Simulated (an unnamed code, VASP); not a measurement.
# One calculation of Pt, two programs

```
Pt
1.0
     0.00000    2.00685    2.05579
     2.00685    0.00000    2.05579
     2.00685    2.00685    0.00000
Pt
1
Direct
  0.00000 0.00000 0.00000
```

Change from the starting cell: strain +0.025 along x and y, +0.050 along z, atoms carried along.

Alike in both runs: task single point; functional r2SCAN; k mesh 20 × 20 × 20; occupations gaussian, width 0.15 eV; no spin polarisation.

|  | VASP | unnamed code |
| --- | --- | --- |
| version | VASP 6.6.1 | unnamed code |
| potentials or method | VASP PAW PBE potentials, release 64 (Pt) | scalar-relativistic, plane waves, PAW |
| plane-wave cutoff (eV) | 520 | 500 |
| valence electrons in the cell | 10 | 18 |

The unnamed code gave:

```
gap on the k mesh at the Fermi level (eV)                     : none
pressure (GPa)                                                : -17.2
traceless stress, the component that is largest in VASP (GPa) : -1.05
```

Problem. Estimate VASP's values.

Solution. gap on the k mesh at the Fermi level (eV): none; pressure (GPa): -16.8; traceless stress, the component that is largest in VASP (GPa): -1.07.

VASP's potentials were made for PBE, not for r2SCAN. A gap of «none» marks a metal or a gap that the smearing closes. The functional is the same, so the differences come from potentials, cutoffs and numerics. VASP's potentials hold 10 valence electrons a cell and the unnamed code's 18, so a difference there can come from the potentials and not from the codes.

Spin-orbit coupling is off throughout.

Cost of the runs:

|  | VASP | unnamed code |
| --- | --- | --- |
| wall time | not given | 16 s |
| run on | 1 core | 1 thread |
| processor | virtual AMD Turin | Intel Xeon Platinum 8259CL (Skylake/Cascade Lake) |
| launch command | `mpirun -np 1 vasp_std > vasp.out` | `dft run input.yaml --threads 1 --pin off --max-ram 2560MiB --backend cpu --events-out ev --progress --plain --runs-dir out` |

Each time is that of a single run on a host shared with other jobs, which can slow it. A time includes anything else that the run computed. The unnamed code was a development build. These times show the scale of the cost.
